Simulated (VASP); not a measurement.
Co, 2 atoms in the cell. Symmetry: P6_3/mmc, No. 194, hexagonal system. Conventional cell: a = 2.427 Å, b = 2.427 Å, c = 3.920 Å, α = 90.00°, β = 90.00°, γ = 120.00°. Co (site symmetry -6m2) has 12 Co at 2.41 to 2.43 Å within 3.2 Å. 

```yaml
Program: VASP 6.6.1
Task: single point
Functional: LDA
Potentials_or_basis: VASP PAW LDA potentials, release 64 (Co)
Cutoff: 520 eV
k_mesh: 14 × 14 × 8
Occupations: fermi-dirac, width 0.1 eV
Spin: collinear spin, antiferromagnetic start
Starting_moments: "[2.5, -2.5] μB"
Dipole_correction: no
Further_INCAR_settings: ALGO = Normal; EDIFF = 1e-06; NBANDS = 20
```

Potentials or basis: VASP PAW LDA potentials, release 64 (Co).

Run with:

```sh
$ cat potpaw_LDA.64/Co/POTCAR > POTCAR
$ mpirun -np 1 vasp_std > vasp.out
```

Hardware: 1 thread of Intel(R) Xeon(R) Platinum 8375C CPU @ 2.90GHz (Ice Lake), with other jobs on the host.

Estimate the wall time of this run.

Run time: 2 min on 1 thread of Intel(R) Xeon(R) Platinum 8375C CPU @ 2.90GHz (Ice Lake), with other jobs on the host, peak memory 0.19 GiB. Counts: scf iterations 16, k points 168.
